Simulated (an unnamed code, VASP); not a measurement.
**One calculation of Te, two programs**

The input INCAR:

```
SYSTEM = Te
ALGO = Normal ; EDIFF = 1E-6
ENCUT = 520 ; GGA = PS
ISIF = 2 ; ISMEAR = 0
LASPH = .TRUE. ; LCHARG = .FALSE.
LREAL = .FALSE. ; LWAVE = .FALSE.
NBANDS = 9 ; NELM = 80
PREC = Accurate ; SIGMA = 0.15
```

File KPOINTS:

```
k-points
0
G
  15 15 15
  0 0 0
```

POSCAR

```
Te
1.0
    2.3519488591      1.3578983069      1.7137867353
   -2.3519488591      1.3578983069      1.7137867353
    0.0000000000     -2.7157966138      1.7137867354
Te
1
Direct
    0.5000000000      0.5000000000      0.5000000000
```

Input for the unnamed code:

```yaml
crystal:
  lattice:
    - [2.3519488591, 1.3578983069, 1.7137867353]
    - [-2.3519488591, 1.3578983069, 1.7137867353]
    - [0.0, -2.7157966138, 1.7137867354]
  atoms:
    - { symbol: Te, position: [0.5, 0.5, 0.5] }
basis:
  ecutwfc: 420
kpoints:
  mp_grid: { grid: [15, 15, 15] }
hamiltonian:
  xc: pbesol
  pseudopotentials: { kind: paw }
scf:
  occupations: { method: gaussian, width: 0.15 }
output:
  forces: true
  stress: true
  eigenvalues: true
```

Alike in both runs: task single point; functional PBEsol; k mesh 15 × 15 × 15; occupations gaussian, width 0.15 eV; no spin polarisation.

```csv
,VASP,unnamed code
version,VASP 6.6.1,unnamed code
potentials or method,"VASP PAW PBE potentials, release 64 (Te)","scalar-relativistic, plane waves, PAW"
plane-wave cutoff (eV),520,420
valence electrons in the cell,6,16
```

```tsv
	VASP	unnamed code	unnamed code less VASP
gap on the k mesh at the Fermi level (eV)	none	none	-
pressure (GPa)	-3.1	-3.1	-0.01
traceless stress, the component that is largest in VASP (GPa)	0.61	0.62	+0.013
```

VASP's potentials were made for PBE, not for PBEsol. A gap of «none» marks a metal or a gap that the smearing closes. VASP's potentials hold 6 valence electrons a cell and the unnamed code's 16, so a difference there can come from the potentials and not from the codes.

Spin-orbit coupling is off throughout.

Run times:

|  | unnamed code | VASP |
| --- | --- | --- |
| wall time | 12 s | not given |
| run on | 1 thread | 1 core |
| processor | Arm Neoverse N1 | Intel Xeon 6975P-C (Granite Rapids) |
| launch command | `dft run input.yaml --threads 1 --pin off --max-ram 2048MiB --backend cpu --events-out ev --progress --plain --runs-dir out` | `mpirun -np 1 vasp_std > vasp.out` |

Each time is that of a single run on a shared host, so it is rough. A time includes anything else that the run computed. The unnamed code was a development build.
